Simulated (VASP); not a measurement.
# MgS (P6_3mc) in VASP: G0W0 quasiparticle levels with r2SCAN

Aim: the G0W0 quasiparticle levels of MgS with r2SCAN.

Everything below comes from runs of VASP 6.6.1. Logs are shortened: lines on timing, memory, paths and dates and some standing lists are left out, and cuts for length are marked.

**1. The cell of the first run**

It takes space group P6_3mc (No. 186, hexagonal). The conventional cell has a = 4.029 Å, b = 4.029 Å, c = 6.454 Å, α = 90.00°, β = 90.00°, γ = 120.00°. Within 3.2 Å of Mg (site symmetry 3m) lie 4 S at 2.45 to 2.46 Å. Within 3.2 Å of S (site symmetry 3m) lie 4 Mg at 2.45 to 2.46 Å.

**2. G0W0 quasiparticle levels, r2SCAN**

File POSCAR:

```
MgS
1.0
    4.0286256366      0.0000000000      0.0000000000
   -2.0143128183      3.4888921436      0.0000000000
    0.0000000000      0.0000000000      6.4543928586
Mg S
2 2
Direct
    0.3333333333      0.6666666667     -0.0028727178
    0.6666666667      0.3333333333      0.4971272822
    0.3333333333      0.6666666667      0.3778727178
    0.6666666667      0.3333333333      0.8778727178
```

File INCAR.step1:

```
SYSTEM = MgS
  PREC = Accurate
  ENCUT = 500
  EDIFF = 1E-8
  ISMEAR = 0
  SIGMA = 0.01
  LREAL = .False.
  LASPH = .True.
  NELM = 80
  ALGO = Normal
  LWAVE = .True.
  LCHARG = .False.
  METAGGA = R2SCAN
  LMIXTAU = .True.
```

File INCAR.step2:

```
SYSTEM = MgS
  PREC = Accurate
  ENCUT = 500
  EDIFF = 1E-8
  ISMEAR = 0
  SIGMA = 0.01
  LREAL = .False.
  LASPH = .True.
  NELM = 1
  ALGO = Exact
  LWAVE = .True.
  LCHARG = .False.
  METAGGA = R2SCAN
  LMIXTAU = .True.
  NBANDS = 128
  LOPTICS = .True.
  ISTART = 1
```

File INCAR.step3:

```
SYSTEM = MgS
  PREC = Accurate
  ENCUT = 500
  EDIFF = 1E-8
  ISMEAR = 0
  SIGMA = 0.01
  LREAL = .False.
  LASPH = .True.
  ALGO = EVGW0
  LWAVE = .False.
  LCHARG = .False.
  METAGGA = R2SCAN
  LMIXTAU = .True.
  NELMGW = 1
  NBANDS = 128
  ENCUTGW = 60.0
  NOMEGA = 48
  PRECFOCK = Fast
  ISTART = 1
  NBANDSGW = 16
```

File KPOINTS:

```
Automatic mesh
0
Gamma
  3 3 2
  0 0 0
```

Potentials or basis: VASP PAW PBE potentials, release 64 (Mg_GW, S_GW).

Run with:

```sh
$ cat potpaw_PBE.64/Mg_GW/POTCAR potpaw_PBE.64/S_GW/POTCAR > POTCAR
$ cp INCAR.step1 INCAR
$ mpirun -np 1 vasp_std > vasp.out
$ cp INCAR.step2 INCAR
$ mpirun -np 1 vasp_std > vasp.out
$ cp INCAR.step3 INCAR
$ mpirun -np 1 vasp_std > vasp.out
```

OUTCAR:

```text
SYSTEM = MgS
   PREC = Accurate
   ENCUT = 500
   EDIFF = 1E-8
   ISMEAR = 0
   LREAL = .False.
   LASPH = .True.
   METAGGA = R2SCAN
   NELMGW = 1
   ENCUTGW = 60.0
   PRECFOCK = Fast
   ISTART = 1

 ion  position               nearest neighbor table
   1  0.333  0.667  0.997-   4 2.45   4 2.45   4 2.45   3 2.46
   2  0.667  0.333  0.497-   3 2.45   3 2.45   3 2.45   4 2.46
   3  0.333  0.667  0.378-   2 2.45   2 2.45   2 2.45   1 2.46
   4  0.667  0.333  0.878-   1 2.45   1 2.45   1 2.45   2 2.46

  LATTYP: Found a hexagonal cell.
 ALAT       =     4.0286256366
 C/A-ratio  =     1.6021326976

  Lattice vectors:

 A1 = (   4.0286256366,   0.0000000000,   0.0000000000)
 A2 = (  -2.0143128183,   3.4888921436,   0.0000000000)
 A3 = (   0.0000000000,   0.0000000000,   6.4543928586)

Analysis of symmetry for initial positions (statically):
=====================================================================
 Subroutine PRICEL returns:
 Original cell was already a primitive cell.

 Routine SETGRP: Setting up the symmetry group for a
 hexagonal supercell.

 Subroutine GETGRP returns: Found 12 space group operations
 (whereof  6 operations were pure point group operations)
 out of a pool of 24 trial point group operations.

The static configuration has the point symmetry C_3v.
 The point group associated with its full space group is C_6v.

Analysis of symmetry for dynamics (positions and initial velocities):
=====================================================================
 Subroutine PRICEL returns:
 Original cell was already a primitive cell.

 Routine SETGRP: Setting up the symmetry group for a
 hexagonal supercell.

 Subroutine GETGRP returns: Found 12 space group operations
 (whereof  6 operations were pure point group operations)
 out of a pool of 24 trial point group operations.

The dynamic configuration has the point symmetry C_3v.
 The point group associated with its full space group is C_6v.

 Subroutine INISYM returns: Found 12 space group operations
 (whereof  6 operations are pure point group operations),
 and found     1 'primitive' translations

----------------------------------------------------------------------------------------

                                     Primitive cell

  volume of cell :      90.7193

  direct lattice vectors                    reciprocal lattice vectors
     4.028625637  0.000000000  0.000000000     0.248223610  0.143311968  0.000000000
    -2.014312818  3.488892144  0.000000000     0.000000000  0.286623936  0.000000000
     0.000000000  0.000000000  6.454392859     0.000000000  0.000000000  0.154933240

  length of vectors
     4.028625637  4.028625637  6.454392859     0.286623936  0.286623936  0.154933240

  position of ions in fractional coordinates (direct lattice)
     0.333333333  0.666666667  0.997127282
     0.666666667  0.333333333  0.497127282
     0.333333333  0.666666667  0.377872718
     0.666666667  0.333333333  0.877872718

  ion indices of the primitive-cell ions
   primitive index   ion index
                 1           1
                 2           2
                 3           3
                 4           4

----------------------------------------------------------------------------------------

 KPOINTS: Automatic mesh

Automatic generation of k-mesh.
 Grid dimensions read from file:
 generate k-points for:    3    3    2

 Generating k-lattice:

  Cartesian coordinates                     Fractional coordinates (reciprocal lattice)
     0.082741203  0.047770656  0.000000000     0.333333333  0.000000000  0.000000000
     0.000000000  0.095541312  0.000000000     0.000000000  0.333333333  0.000000000
     0.000000000  0.000000000  0.077466620     0.000000000  0.000000000  0.500000000

  Length of vectors
     0.095541312  0.095541312  0.077466620

  Shift w.r.t. Gamma in fractional coordinates (k-lattice)
     0.000000000  0.000000000  0.000000000

 Subroutine IBZKPT returns following result:
 ===========================================

 Found      6 irreducible k-points:

 Following reciprocal coordinates:
            Coordinates               Weight
  0.000000  0.000000  0.000000      1.000000
  0.333333  0.000000  0.000000      6.000000
  0.333333  0.333333  0.000000      2.000000
  0.000000  0.000000  0.500000      1.000000
  0.333333  0.000000  0.500000      6.000000
  0.333333  0.333333  0.500000      2.000000
   k-points           NKPTS =      6   k-points in BZ     NKDIM =     18   number of bands    NBANDS=    128
   number of dos      NEDOS =    301   number of ions     NIONS =      4
   total plane-waves  NPLWV =  43200
   dimension x,y,z NGX =    30 NGY =   30 NGZ =   48
   dimension x,y,z NGXF=    60 NGYF=   60 NGZF=   96
   ions per type =               2   2
   NGX,Y,Z   is equivalent  to a cutoff of  12.38, 12.38, 12.36 a.u.
   NGXF,Y,Z  is equivalent  to a cutoff of  24.76, 24.76, 24.73 a.u.
 SYSTEM =  MgS
   PREC   = accura    normal or accurate (medium, high low for compatibility)
   ISTART =      1    job   : 0-new  1-cont  2-samecut
   ICHARG =      0    charge: 1-file 2-atom 10-const
   ISPIN  =      1    spin polarized calculation?
   LNONCOLLINEAR =      F non collinear calculations
   LSORBIT =      F    spin-orbit coupling
   LASPH  =      T    aspherical Exc in radial PAW
   ENCUT  =  500.0 eV  36.75 Ry    6.06 a.u.   7.35  7.35 11.77*2*pi/ulx,y,z
   NELM   =     60;   NELMIN=  2; NELMDL=  0     # of ELM steps
   EDIFF  = 0.1E-07   stopping-criterion for ELM
   LREAL  =      F    real-space projection
   EDIFFG = 0.1E-06   stopping-criterion for IOM
   NSW    =      0    number of steps for IOM
   IBRION =     -1    ionic relax: 0-MD 1-quasi-New 2-CG
   NFREE  =      0    steps in history (QN), initial steepest desc. (CG)
   ISIF   =      0    stress and relaxation
   ISYM   =      3    0-nonsym 1-usesym 2-fastsym
   POTIM  = 0.5000    time-step for ionic-motion
   TEBEG  =    0.0;   TEEND  =   0.0 temperature during run
   PSTRESS=    0.0 pullay stress
   NELECT =      16.0000    total number of electrons
   NUPDOWN=      -1.0000    fix difference up-down
   EMIN   =  10.00;   EMAX   =-10.00  energy-range for DOS
   EFERMI =   0.00;   METHOD = LEGACY
   ISMEAR =     0;   SIGMA  =   0.01  broadening in eV -4-tet -1-fermi 0-gaus
   EFERMI_NEDOS =   21; number of points for ismear=-14 and -15
   IALGO  =     38    algorithm
   IMIX   =      4    mixing-type and parameters
     AMIX     =   0.40;   BMIX     =  1.00
     AMIX_MAG =   1.60;   BMIX_MAG =  1.00
  volume/ion in A,a.u.               =      22.68       153.05
  Fermi-wavevector in a.u.,A,eV,Ry     =   0.918082  1.734924 11.468008  0.842875
  Thomas-Fermi vector in A             =   2.043124
   LORBIT       =      0    0 simple, 1 ext, 2 COOP (PROOUT), +10 PAW based schemes
   METAGGA = R2SCAN    functional components
   LHFCALC =     T    Hartree Fock is set to
   PRECFOCK=fast      Normal, Fast or Accurate (Low or Medium for compatibility)
   ENCUT4O =  -1.0   cutoff for four orbital integrals eV
   NKREDX  =     1    reduce k-point grid by
   NKREDY  =     1    reduce k-point grid by
   NKREDZ  =     1    reduce k-point grid by
   AEXX    =    1.0000 exact exchange contribution
   HFSCREEN=    0.0000 screening length (either q_TF or 0.3 A-1)
   HFSCREENC=   0.0000 screening length for correlation (either q_TF or 0.3 A-1)
   ENCUTFOCK=  -1.0 apply spherical cutoff to Coloumb kernel
   IVDW    =     0    specifies the selected vdW correction
   LEPSILON=     F    determine dielectric tensor
   LRPA    =     F    only Hartree local field effects (RPA)
   LRPAFORCE           =     F    calculate RPA forces
   ENCUTGW             =  60.0    cutoff for response function in eV
   ENCUTGWSOFT         =  48.0    soft cutoff for Coulomb kernel in GW response function in eV
   ENCUTLF             =  -1.0    cutoff for local field effects
   NELMGW              =     1    number of iterations in solving QP/BSE equation
   NELMHF              =     1    number of iterations in the inner HF iteration
   NKREDLFX            =     1    NKREDLFY  =   1   NKREDLFZ  =   1
 non-spin polarized calculation
 Gauss-broadening in eV      SIGMA  =   0.01
  energy-cutoff  :      500.00
  volume of cell :       90.72
 maximum number of plane-waves:      2340
 NGX is ok and might be reduce to    30
  NGX = 18; NGY = 18; NGZ = 28
   NGX = 15   NGY = 15   NGZ = 23
 maximum number of plane-waves:       116
 NGX is ok and might be reduce to    10

 QP shifts <psi_nk| G(iteration)W_0 |psi_nk>: iteration 1
 for sc-GW calculations column KS-energies equals QP-energies in previous step
 and V_xc(KS)=  KS-energies - (<T + V_ion + V_H > + <T+V_H+V_ion>^1  + <V_x>^1)

 k-point   1 :       0.0000    0.0000    0.0000
  band No.  KS-energies  QP-energies   sigma(KS)   V_xc(KS)     V^pw_x(r,r')   Z            occupation Imag(sigma)

      1     -10.9537     -11.0196     -13.7410     -13.6445     -20.9006       0.6842       2.0000       1.3399
      2     -10.2133     -10.2094     -14.2632     -14.2689     -21.2540       0.6902       2.0000       1.1376
      3      -2.3384      -3.3952     -12.2442     -10.8414     -14.9592       0.7534       2.0000       0.1284
      4       0.3630      -0.3971     -13.9143     -12.9418     -16.2113       0.7817       2.0000       0.0833
      5       0.3630      -0.3971     -13.9143     -12.9418     -16.2113       0.7817       2.0000       0.0833
      6       0.7815       0.0899     -14.1176     -13.2353     -16.3363       0.7838       2.0000       0.0785
[... 8 lines left out ...]
     15      10.0472      10.9100      -7.5342      -8.6212      -3.7876       0.7937       0.0000      -0.0977
     16      10.7127      11.1912      -7.9727      -8.5949      -3.9058       0.7691       0.0000      -0.1458

 k-point   2 :       0.3333    0.0000    0.0000
  band No.  KS-energies  QP-energies   sigma(KS)   V_xc(KS)     V^pw_x(r,r')   Z            occupation Imag(sigma)

      1     -10.4930     -10.5156     -14.0447     -14.0121     -21.1035       0.6918       2.0000       1.2183
      2     -10.0366     -10.0081     -14.3906     -14.4315     -21.3553       0.6978       2.0000       1.0948
      3      -1.6697      -2.6615     -12.5752     -11.2764     -15.1146       0.7636       2.0000       0.1129
      4      -1.4437      -2.4273     -12.5954     -11.3122     -15.0668       0.7665       2.0000       0.1066
      5      -1.0475      -1.9752     -12.9243     -11.7228     -15.3121       0.7721       2.0000       0.1000
      6      -0.1796      -1.0223     -13.5417     -12.4585     -15.8964       0.7779       2.0000       0.0890
[... 8 lines left out ...]
     15      10.2170      10.9523      -7.9243      -8.8605      -4.0910       0.7854       0.0000      -0.1128
     16      11.7253      12.4749      -7.5827      -8.5436      -3.5491       0.7802       0.0000      -0.1415
[... 48 lines left out ...]
      5       0.0111      -0.7852     -13.5011     -12.4827     -15.7478       0.7819       2.0000       0.0862
      6       0.0111      -0.7852     -13.5011     -12.4827     -15.7478       0.7819       2.0000       0.0862
[... 8 lines left out ...]
     15      10.6490      11.4254      -7.6011      -8.5902      -3.7393       0.7849       0.0000      -0.1138
     16      10.6490      11.4254      -7.6011      -8.5902      -3.7393       0.7849       0.0000      -0.1138

 k-point   6 :       0.3333    0.3333    0.5000
  band No.  KS-energies  QP-energies   sigma(KS)   V_xc(KS)     V^pw_x(r,r')   Z            occupation Imag(sigma)

      1     -10.0828     -10.0518     -14.3530     -14.3977     -21.3411       0.6948       2.0000       1.1104
      2     -10.0828     -10.0518     -14.3530     -14.3977     -21.3411       0.6948       2.0000       1.1104
      3      -1.8625      -2.8748     -12.5607     -11.2308     -15.1626       0.7612       2.0000       0.1179
      4      -1.8625      -2.8748     -12.5607     -11.2308     -15.1626       0.7612       2.0000       0.1179
      5      -1.0959      -2.0550     -12.7244     -11.4835     -15.0972       0.7730       2.0000       0.0985
      6      -1.0959      -2.0550     -12.7244     -11.4835     -15.0972       0.7730       2.0000       0.0985
[... 8 lines left out ...]
     15      10.8133      11.5574      -7.4356      -8.3748      -3.6593       0.7922       0.0000      -0.1080
     16      10.8133      11.5574      -7.4356      -8.3748      -3.6593       0.7922       0.0000      -0.1080
```

Wall time 8.8 min (1 thread of Intel Xeon Platinum 8375C at 2.90GHz (Ice Lake), shared host); peak memory 1 GiB.

What came out:

* Quasiparticle gap: 5.17 eV
* Least direct quasiparticle gap: 5.17 eV
* Band gap of the starting levels on the mesh: 4.13 eV
* Least direct gap of the starting levels on the mesh: 4.13 eV

Caveat: the k points lie up to 0.60 Å⁻¹ apart; bands, screening cutoff and mesh are small and nothing is extrapolated, so the quasiparticle values aren't converged.
